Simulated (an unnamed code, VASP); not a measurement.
One calculation of MgZr2N, two programs

```xyz
4
Lattice="3.3671 0.0000 0.0000 -1.6835 2.9160 0.0000 0.0000 0.0000 5.6989" Properties=species:S:1:pos:R:3 pbc="T T T"
Mg    0.0000    0.0000    2.8495
Zr    0.0000    1.9440    1.3228
Zr    1.6835    0.9720    4.3761
N     0.0000    0.0000    0.0000
```

Change from the starting cell: species swapped into the ScAgSe2 type (P-3m1, No. 164).

Alike in both runs: task relaxation of cell and atoms; functional PBE; k mesh 6 × 6 × 4; occupations gaussian, width 0.1 eV; no spin polarisation.

|  | VASP | unnamed code |
| --- | --- | --- |
| version | VASP 6.6.1 | unnamed code |
| potentials or method | VASP PAW PBE potentials, release 64 (Mg, Zr_sv, N), cutoff 600 eV | scalar-relativistic, plane waves, PAW |
| valence electrons in the cell | 31 | 39 |

|  | VASP | unnamed code | unnamed code less VASP |
| --- | --- | --- | --- |
| gap on the k mesh at the Fermi level, each at its own relaxed structure (eV) | none | none | - |
| relaxed volume (Å³/atom) | 17.87 | 17.98 | +0.111 |
| relaxed length of the cell vector where the two differ most in proportion (Å) | 7.732 | 7.822 | +0.0898 |

A gap of «none» marks a metal or a gap that the smearing closes. VASP's potentials hold 31 valence electrons a cell and the unnamed code's 39, so a difference there can come from the potentials and not from the codes.

Noted on VASP's run: the volume moved by over 15 %.

Time and hardware:

|  | VASP | unnamed code |
| --- | --- | --- |
| wall time | not given | 32 s |
| run on | 1 core | 1 thread |
| processor | Intel Xeon 8259CL | Arm Neoverse V1 |
| launch command | `mpirun -np 1 vasp_std > vasp.out` | `dft run input.yaml --threads 1 --pin off --max-ram 2560MiB --backend cpu --events-out ev --progress --plain --runs-dir out` |

Each time is that of a single run on a shared host, so it is rough. The unnamed code's time covers its whole relaxation, of 14 steps. The unnamed code was a development build.
